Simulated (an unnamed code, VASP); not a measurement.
**Two plane-wave programs on Zr2Si2C**

```
CELL_PARAMETERS angstrom
-4.63168 0.00000 0.00000
0.00000 0.00000 -6.13243
0.00000 -8.02231 0.00000
ATOMIC_POSITIONS crystal
Zr 0.50000 0.50000 0.83333
Zr 0.00000 0.50000 0.33333
Zr 0.00000 0.50000 0.66667
Zr 0.50000 0.50000 0.16667
Si 0.50000 0.28628 0.50000
Si 0.00000 0.28628 0.00000
Si 0.00000 0.71372 0.00000
Si 0.50000 0.71372 0.50000
C 0.50000 0.00000 0.50000
C 0.00000 0.00000 0.00000
```

Alike in both runs: task single point; functional PBE; k mesh 6 × 4 × 4; occupations gaussian, width 0.2 eV; no spin polarisation.

|  | VASP | unnamed code |
| --- | --- | --- |
| version | VASP 6.6.1 | unnamed code |
| potentials or method | VASP PAW PBE potentials, release 64 (Zr_sv, Si, C) | scalar-relativistic, plane waves, PAW |
| plane-wave cutoff (eV) | 520 | 420 |
| valence electrons in the cell | 72 | 72 |

|  | VASP | unnamed code | unnamed code less VASP |
| --- | --- | --- | --- |
| gap on the k mesh at the Fermi level (eV) | none | none | - |
| pressure (GPa) | 0.0 | 0.0 | -0.02 |
| traceless stress, the component that is largest in VASP (GPa) | -0.05 | -0.05 | -0.004 |
| rms of the force components (eV/Å) | 0.005 | 0.005 | +0.0008 |

Atom by atom the forces differ by 0.001 eV/Å (rms over components). A gap of «none» marks a metal or a gap that the smearing closes.

How long it took:

|  | VASP | unnamed code |
| --- | --- | --- |
| wall time | not given | 7.6 s |
| run on | 1 core | 1 thread |
| processor | virtual AMD Turin | AMD EPYC 9R45 (Zen 5) |
| launch command | `mpirun -np 1 vasp_std > vasp.out` | `dft run input.yaml --threads 1 --pin off --max-ram 2560MiB --backend cpu --events-out ev --progress --plain --runs-dir out` |

Each run was timed once on a host shared with other jobs, which can slow it. A run may also have computed things that aren't shown. The unnamed code was a development build. These times show the scale of the cost.
